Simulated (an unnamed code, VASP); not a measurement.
**HfN: VASP beside the unnamed code**

Contents of INCAR:

```
PREC = Accurate ; ENCUT = 520
EDIFF = 1E-6 ; ISMEAR = 0
SIGMA = 0.1 ; LREAL = Auto
LASPH = True ; NELM = 60
ALGO = Fast ; ISIF = 2
LWAVE = False ; LCHARG = True
LDIPOL = True ; IDIPOL = 3
DIPOL = 0.5 0.5 0.500 ; GGA = PE
LELF = True ; LVHAR = True
LVACPOTAV = True ; NBANDS = 100
```

File KPOINTS:

```
Automatic mesh
0
Gamma
  11 5 1
```

POSCAR

```
HfN
1.0
    3.2157753977      0.0000000000      0.0000000000
    0.0000000000      7.8770088516      0.0000000000
    0.0000000000      0.0000000000     24.2831439574
Hf N
11 11
Direct
    0.5000000000      0.1666666667      0.3088562178
    0.0000000000      0.8333333333      0.3470849743
    0.5000000000      0.5000000000      0.3853137307
    0.0000000000      0.1666666667      0.4235424871
    0.5000000000      0.8333333333      0.4617712436
    0.0000000000      0.5000000000      0.5000000000
    0.5000000000      0.1666666667      0.5382287564
    0.0000000000      0.8333333333      0.5764575129
    0.5000000000      0.5000000000      0.6146862693
    0.0000000000      0.1666666667      0.6529150257
    0.5000000000      0.8333333333      0.6911437822
    0.5000000000      0.6666666667      0.3088562178
    0.0000000000      0.3333333333      0.3470849743
    0.5000000000      0.0000000000      0.3853137307
    0.0000000000      0.6666666667      0.4235424871
    0.5000000000      0.3333333333      0.4617712436
    0.0000000000      0.0000000000      0.5000000000
    0.5000000000      0.6666666667      0.5382287564
    0.0000000000      0.3333333333      0.5764575129
    0.5000000000      0.0000000000      0.6146862693
    0.0000000000      0.6666666667      0.6529150257
    0.5000000000      0.3333333333      0.6911437822
```

Input for the unnamed code:

```yaml
crystal:
  lattice:
    - [3.2157753977, 0.0, 0.0]
    - [0.0, 7.8770088516, 0.0]
    - [0.0, 0.0, 24.2831439574]
  atoms:
    - { symbol: Hf, position: [0.5, 0.1666666667, 0.3088562178] }
    - { symbol: "N", position: [0.5, 0.6666666667, 0.3088562178] }
    - { symbol: Hf, position: [0.0, 0.8333333333, 0.3470849743] }
    - { symbol: "N", position: [0.0, 0.3333333333, 0.3470849743] }
    - { symbol: Hf, position: [0.5, 0.5, 0.3853137307] }
    - { symbol: "N", position: [0.5, 0.0, 0.3853137307] }
    - { symbol: Hf, position: [0.0, 0.1666666667, 0.4235424871] }
    - { symbol: "N", position: [0.0, 0.6666666667, 0.4235424871] }
    - { symbol: Hf, position: [0.5, 0.8333333333, 0.4617712436] }
    - { symbol: "N", position: [0.5, 0.3333333333, 0.4617712436] }
    - { symbol: Hf, position: [0.0, 0.5, 0.5] }
    - { symbol: "N", position: [0.0, 0.0, 0.5] }
    - { symbol: Hf, position: [0.5, 0.1666666667, 0.5382287564] }
    - { symbol: "N", position: [0.5, 0.6666666667, 0.5382287564] }
    - { symbol: Hf, position: [0.0, 0.8333333333, 0.5764575129] }
    - { symbol: "N", position: [0.0, 0.3333333333, 0.5764575129] }
    - { symbol: Hf, position: [0.5, 0.5, 0.6146862693] }
    - { symbol: "N", position: [0.5, 0.0, 0.6146862693] }
    - { symbol: Hf, position: [0.0, 0.1666666667, 0.6529150257] }
    - { symbol: "N", position: [0.0, 0.6666666667, 0.6529150257] }
    - { symbol: Hf, position: [0.5, 0.8333333333, 0.6911437822] }
    - { symbol: "N", position: [0.5, 0.3333333333, 0.6911437822] }
basis:
  ecutwfc: 420
kpoints:
  mp_grid: { grid: [11, 5, 1] }
hamiltonian:
  xc: pbe
scf:
  occupations: { method: gaussian, width: 0.1 }
output:
  forces: true
  eigenvalues: true
  write_density: true
  write_potential: true
  elf: true
  volumetric_format: npy
efield:
  axis: 3
  dipole_correction: true
  ramp_width: 0.04
```

Alike in both runs: task single point; functional PBE; k mesh 11 × 5 × 1; occupations gaussian, width 0.1 eV; no spin polarisation.

|  | VASP | unnamed code |
| --- | --- | --- |
| version | VASP 6.6.1 | unnamed code |
| potentials or method | VASP PAW PBE potentials, release 64 (Hf_pv, N), cutoff 520 eV | scalar-relativistic, plane waves, PAW |
| valence electrons in the cell | 165 | 341 |

The unnamed code gave:

```
gap on the k mesh at the Fermi level (eV)  : none
rms of the force components (eV/Å)         : 1.275
work function, face that differs most (eV) : 4.34
```

Estimate VASP's values.

gap on the k mesh at the Fermi level (eV): none; rms of the force components (eV/Å): 1.288; work function, face that differs most (eV): 4.36.

A gap of «none» marks a metal or a gap that the smearing closes. With one functional, cell and mesh, what is left measures potentials, basis and numerics. VASP's potentials hold 165 valence electrons a cell and the unnamed code's 341, so a difference there can come from the potentials and not from the codes. The unnamed code's warnings: xc potential rough in thin density.

Spin-orbit coupling is off throughout.

Run times:

- unnamed code: 91 s of wall time on 8 threads of an Arm Neoverse V1, started by `dft run input.yaml --threads 8 --pin off --max-ram 15360MiB --backend cpu --events-out ev --progress --plain --runs-dir out`.

Each run was timed once on a shared host, so it is rough. A run may also have computed things that aren't shown. The unnamed code was a development build. These times show the scale of the cost.
